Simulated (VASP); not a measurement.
# MgC2 (Fm-3m) in VASP: a series of runs, part 2 of 2

VASP 6.6.1. The steps go on from the part before.

## Step 3: Relaxation of cell and atoms, PBE

Contents of INCAR:

```
ALGO = Normal
EDIFF = 1E-7
EDIFFG = -0.03
ENCUT = 600
GGA = PE
GGA_COMPAT = False
IBRION = 2
ISIF = 3
ISMEAR = 0
LASPH = True
LCHARG = False
LREAL = False
LWAVE = False
NELM = 120
NELMIN = 4
NSW = 80
PREC = Accurate
SIGMA = 0.01
```

Contents of KPOINTS:

```
k-points
0
Gamma
  6 6 6
```

Contents of POSCAR:

```
MgC2
1.0
    0.0000000000      2.5581277903      2.5581277903
    2.5581277903      0.0000000000      2.5581277903
    2.5581277903      2.5581277903      0.0000000000
Mg C
1 2
Direct
    0.0000000000      0.0000000000      0.0000000000
    0.2500000000      0.2500000000      0.2500000000
    0.7500000000      0.7500000000      0.7500000000
```

Potentials or basis: VASP PAW PBE potentials, release 64 (Mg, C).

Command:

```console
$ cat potpaw_PBE.64/Mg/POTCAR potpaw_PBE.64/C/POTCAR > POTCAR
$ mpirun -np 1 vasp_std > vasp.out
```

OUTCAR:

```text
EDIFF = 1E-7
   EDIFFG = -0.03
   ENCUT = 600
   GGA = PE
   IBRION = 2
   ISIF = 3
   ISMEAR = 0
   LASPH = True
   LREAL = False
   NELM = 120
   NELMIN = 4
   NSW = 80
   PREC = Accurate

 ion  position               nearest neighbor table
   1  0.000  0.000  0.000-   3 2.22   3 2.22   3 2.22   2 2.22   3 2.22   2 2.22   2 2.22   2 2.22

   2  0.250  0.250  0.250-   1 2.22   1 2.22   1 2.22   1 2.22
   3  0.750  0.750  0.750-   1 2.22   1 2.22   1 2.22   1 2.22

  LATTYP: Found a face centered cubic cell.
 ALAT       =     5.1162555806

  Lattice vectors:

 A1 = (   0.0000000000,   2.5581277903,   2.5581277903)
 A2 = (   2.5581277903,   0.0000000000,   2.5581277903)
 A3 = (   2.5581277903,   2.5581277903,   0.0000000000)

Analysis of symmetry for initial positions (statically):
=====================================================================
 Subroutine PRICEL returns:
 Original cell was already a primitive cell.

 Routine SETGRP: Setting up the symmetry group for a
 face centered cubic supercell.

 Subroutine GETGRP returns: Found 48 space group operations
 (whereof 48 operations were pure point group operations)
 out of a pool of 48 trial point group operations.

The static configuration has the point symmetry O_h .

Analysis of symmetry for dynamics (positions and initial velocities):
=====================================================================
 Subroutine PRICEL returns:
 Original cell was already a primitive cell.

 Routine SETGRP: Setting up the symmetry group for a
 face centered cubic supercell.

 Subroutine GETGRP returns: Found 48 space group operations
 (whereof 48 operations were pure point group operations)
 out of a pool of 48 trial point group operations.

The dynamic configuration has the point symmetry O_h .

 Subroutine INISYM returns: Found 48 space group operations
 (whereof 48 operations are pure point group operations),
 and found     1 'primitive' translations

----------------------------------------------------------------------------------------

                                     Primitive cell

  volume of cell :      33.4809

  direct lattice vectors                    reciprocal lattice vectors
     0.000000000  2.558127790  2.558127790    -0.195455443  0.195455443  0.195455443
     2.558127790  0.000000000  2.558127790     0.195455443 -0.195455443  0.195455443
     2.558127790  2.558127790  0.000000000     0.195455443  0.195455443 -0.195455443

  length of vectors
     3.617739015  3.617739015  3.617739015     0.338538758  0.338538758  0.338538758

  position of ions in fractional coordinates (direct lattice)
     0.000000000  0.000000000  0.000000000
     0.250000000  0.250000000  0.250000000
     0.750000000  0.750000000  0.750000000

  ion indices of the primitive-cell ions
   primitive index   ion index
                 1           1
                 2           2
                 3           3

----------------------------------------------------------------------------------------

 KPOINTS: k-points

Automatic generation of k-mesh.
 Grid dimensions read from file:
 generate k-points for:    6    6    6

 Generating k-lattice:
[... 24 lines left out ...]
  0.333333  0.166667  0.000000     24.000000
[... 8 lines left out ...]
 -0.333333  0.333333  0.166667     24.000000
 -0.333333  0.500000  0.166667     12.000000
   k-points           NKPTS =     16   k-points in BZ     NKDIM =     16   number of bands    NBANDS=      9
   number of dos      NEDOS =    301   number of ions     NIONS =      3
   total plane-waves  NPLWV =  27000
   dimension x,y,z NGX =    30 NGY =   30 NGZ =   30
   dimension x,y,z NGXF=    60 NGYF=   60 NGZF=   60
   ions per type =               1   2
   NGX,Y,Z   is equivalent  to a cutoff of  13.79, 13.79, 13.79 a.u.
   NGXF,Y,Z  is equivalent  to a cutoff of  27.57, 27.57, 27.57 a.u.
 SYSTEM =  unknown system
   PREC   = accura    normal or accurate (medium, high low for compatibility)
   ISTART =      0    job   : 0-new  1-cont  2-samecut
   ICHARG =      2    charge: 1-file 2-atom 10-const
   ISPIN  =      1    spin polarized calculation?
   LNONCOLLINEAR =      F non collinear calculations
   LSORBIT =      F    spin-orbit coupling
   LASPH  =      T    aspherical Exc in radial PAW
   ENCUT  =  600.0 eV  44.10 Ry    6.64 a.u.   7.23  7.23  7.23*2*pi/ulx,y,z
   NELM   =    120;   NELMIN=  4; NELMDL= -5     # of ELM steps
   EDIFF  = 0.1E-06   stopping-criterion for ELM
   LREAL  =      F    real-space projection
   EDIFFG = -.3E-01   stopping-criterion for IOM
   NSW    =     80    number of steps for IOM
   IBRION =      2    ionic relax: 0-MD 1-quasi-New 2-CG
   NFREE  =      1    steps in history (QN), initial steepest desc. (CG)
   ISIF   =      3    stress and relaxation
   ISYM   =      2    0-nonsym 1-usesym 2-fastsym
   POTIM  = 0.5000    time-step for ionic-motion
   TEBEG  =    0.0;   TEEND  =   0.0 temperature during run
   PSTRESS=    0.0 pullay stress
   NELECT =      10.0000    total number of electrons
   NUPDOWN=      -1.0000    fix difference up-down
   EMIN   =  10.00;   EMAX   =-10.00  energy-range for DOS
   EFERMI =   0.00;   METHOD = LEGACY
   ISMEAR =     0;   SIGMA  =   0.01  broadening in eV -4-tet -1-fermi 0-gaus
   EFERMI_NEDOS =   21; number of points for ismear=-14 and -15
   IALGO  =     38    algorithm
   IMIX   =      4    mixing-type and parameters
     AMIX     =   0.40;   BMIX     =  1.00
     AMIX_MAG =   1.60;   BMIX_MAG =  1.00
  volume/ion in A,a.u.               =      11.16        75.31
  Fermi-wavevector in a.u.,A,eV,Ry     =   1.094316  2.067957 16.293339  1.197527
  Thomas-Fermi vector in A             =   2.230618
   LORBIT       =      0    0 simple, 1 ext, 2 COOP (PROOUT), +10 PAW based schemes
   GGA     = PE    functional components
   LHFCALC =     F    Hartree Fock is set to
   AEXX    =    0.0000 exact exchange contribution
   IVDW    =     0    specifies the selected vdW correction
   LEPSILON=     F    determine dielectric tensor
   LRPA    =     F    only Hartree local field effects (RPA)
 conjugate gradient relaxation of ions
 non-spin polarized calculation
 Gauss-broadening in eV      SIGMA  =   0.01
  energy-cutoff  :      600.00
  volume of cell :       33.48
 maximum number of plane-waves:      1139
 NGX is ok and might be reduce to    30

 number of electron      10.0000000 magnetization

 Free energy of the ion-electron system (eV)
  ---------------------------------------------------
  ext. energy  EPLUGINS =         0.00000000
  ---------------------------------------------------
  free energy    TOTEN  =       -12.75185536 eV

  energy without entropy =      -12.75158939  energy(sigma->0) =      -12.75172238

 E-fermi :   3.4368     XC(G=0): -10.5112

 val. band max:        3.4271720865   @ k =  -0.3333   0.3333   0.1667
 cond. band min:       3.4559890673   @ k =  -0.3333   0.3333   0.1667
 fundamental gap:      0.0288169808
 Fermi energy:         3.4368315995

 k-point     1 :       0.0000    0.0000    0.0000
  band No.  band energies     occupation
      1      -9.5302      2.00000
      2      -1.6820      2.00000
      3       1.9234      2.00000
      4       1.9234      2.00000
      5       1.9234      2.00000
      6       5.9101      0.00000
      7       5.9101      0.00000
      8       5.9101      0.00000
      9      13.0575      0.00000
[... 169 lines left out ...]
 k-point    16 :      -0.3333    0.5000    0.1667
  band No.  band energies     occupation
      1      -6.2443      2.00000
      2      -5.1229      2.00000
      3      -1.4542      2.00000
      4      -0.3559      2.00000
      5       2.0192      2.00000
      6       5.0439      0.00000
      7       6.9682      0.00000
      8       7.5038      0.00000
      9      11.5831      0.00000

------------------------ aborting loop because EDIFF is reached ----------------------------------------

  FORCE on cell =-STRESS in cart. coord.  units (eV):
  Direction    XX          YY          ZZ          XY          YZ          ZX
  --------------------------------------------------------------------------------------
  -------------------------------------------------------------------------------------
  Total       -0.0401568     -0.0401568     -0.0401568      0.0000000     -0.0000000      0.0000000
  in kB       -1.9216452     -1.9216452     -1.9216452      0.0000000     -0.0000000      0.0000000
  external PRESSURE =      -1.9216452 kB  Pullay stress =       0.0000000 kB

 VOLUME and BASIS-vectors are now :
 -----------------------------------------------------------------------------
  energy-cutoff  :      600.00
  volume of cell :       33.48
      direct lattice vectors                 reciprocal lattice vectors
     0.000000000  2.558127790  2.558127790    -0.195455443  0.195455443  0.195455443
     2.558127790  0.000000000  2.558127790     0.195455443 -0.195455443  0.195455443
     2.558127790  2.558127790  0.000000000     0.195455443  0.195455443 -0.195455443

 POSITION                                       TOTAL-FORCE (eV/Angst)
 -----------------------------------------------------------------------------------
      0.00000      0.00000      0.00000         0.000000      0.000000      0.000000
      1.27906      1.27906      1.27906         0.000000      0.000000     -0.000000
      3.83719      3.83719      3.83719        -0.000000     -0.000000      0.000000
 -----------------------------------------------------------------------------------
    total drift:                               -0.000000      0.000000      0.000000

  FREE ENERGIE OF THE ION-ELECTRON SYSTEM (eV)
  ---------------------------------------------------
  free  energy   TOTEN  =       -12.7518553636 eV

  energy  without entropy=      -12.7515893870  energy(sigma->0) =      -12.75172238

 reached required accuracy - stopping structural energy minimisation
```

CONTCAR:

```text
MgC2
   1.00000000000000
     0.0000000000000000    2.5581277902999999    2.5581277902999999
     2.5581277902999999    0.0000000000000000    2.5581277902999999
     2.5581277902999999    2.5581277902999999    0.0000000000000000
  Mg              C
     1     2
Direct
     0.0000000000000000    0.0000000000000000    0.0000000000000000
     0.2500000000000000    0.2500000000000000    0.2500000000000000
     0.7500000000000000    0.7500000000000000    0.7500000000000000

  0.00000000E+00  0.00000000E+00  0.00000000E+00
  0.00000000E+00  0.00000000E+00  0.00000000E+00
  0.00000000E+00  0.00000000E+00  0.00000000E+00
```

It took 16 s on 1 thread of Intel Xeon 8481C, shared host; peak memory 0.16 GiB.

Results:

- Free energy: -12.7519 eV
- Pressure after relaxing: -0.2 GPa
- Band gap on the k mesh: zero (bands 5 and 6 overlap by 0.48 eV)

Final structure:
```
Mg C
1.0
     0.00000    2.55813    2.55813
     2.55813    0.00000    2.55813
     2.55813    2.55813    0.00000
Mg C
1 2
Direct
  0.00000 0.00000 0.00000
  0.25000 0.25000 0.25000
  0.75000 0.75000 0.75000
```

Levels at points of the mesh, in eV from the Fermi level:
```tsv
k point	band 1	band 2	band 3	band 4	band 5	band 6	band 7	band 8	band 9
(0.00, 0.00, 0.00)	-12.97	-5.12	-1.51	-1.51	-1.51	2.47	2.47	2.47	9.62
(0.50, 0.00, 0.00)	-10.00	-9.85	-0.36	-0.36	-0.36	-0.36	-0.02	0.33	11.71
(0.50, 0.50, 0.00)	-10.10	-7.65	-5.32	-3.08	-3.08	3.34	3.34	4.30	6.41
```

Caveat: the relaxation stopped at its first step, so nothing moved.

The gap in the log of VASP goes by the Fermi energy; the results here count the filled bands.